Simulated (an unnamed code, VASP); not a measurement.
# Be2P in VASP and in the unnamed code

```
Be P
1.0
     3.08201    0.00000    0.00000
    -1.54101    2.66910    0.00000
     0.00000    0.00000    4.77712
Be P
2 1
Direct
  0.00000 0.00000 0.75000
  0.00000 0.00000 0.25000
  0.33333 0.66667 0.00000
```

Change from the starting cell: ordered vacancies on the anion sites of nickel arsenide (P-6m2, No. 187).

Alike in both runs: task relaxation of cell and atoms; functional PBE; k mesh 6 × 6 × 4; occupations gaussian, width 0.1 eV; no spin polarisation.

|  | VASP | unnamed code |
| --- | --- | --- |
| version | VASP 6.6.1 | unnamed code |
| potentials or method | VASP PAW PBE potentials, release 64 (Be, P) | scalar-relativistic, plane waves, PAW |
| plane-wave cutoff (eV) | 600 | 420 |
| valence electrons in the cell | 9 | 9 |

The unnamed code gave:

```
gap on the k mesh at the Fermi level, each at its own relaxed structure (eV)  : none
relaxed volume (Å³/atom)                                                      : 14.01
relaxed length of the cell vector where the two differ most in proportion (Å) : 4.180
```

**Question.** What did VASP give for the same quantities?

**Answer.** gap on the k mesh at the Fermi level, each at its own relaxed structure (eV): none; relaxed volume (Å³/atom): 14.03; relaxed length of the cell vector where the two differ most in proportion (Å): 4.183.

A gap of «none» marks a metal or a gap that the smearing closes.

The k mesh is coarse, so the values compare programs but aren't converged.

Cost of the runs:

|  | VASP | unnamed code |
| --- | --- | --- |
| wall time | not given | 7.1 s |
| run on | 1 core | 1 thread |
| processor | Intel Xeon 6975P-C (Granite Rapids) | Arm Neoverse V2 |
| launch command | `mpirun -np 1 vasp_std > vasp.out` | `dft run input.yaml --threads 1 --pin off --max-ram 2048MiB --backend cpu --events-out ev --progress --plain --runs-dir out` |

Each time is that of a single run on a shared host, so it is rough. The unnamed code's time covers its whole relaxation, of 7 steps. The unnamed code was a development build. These times show the scale of the cost.
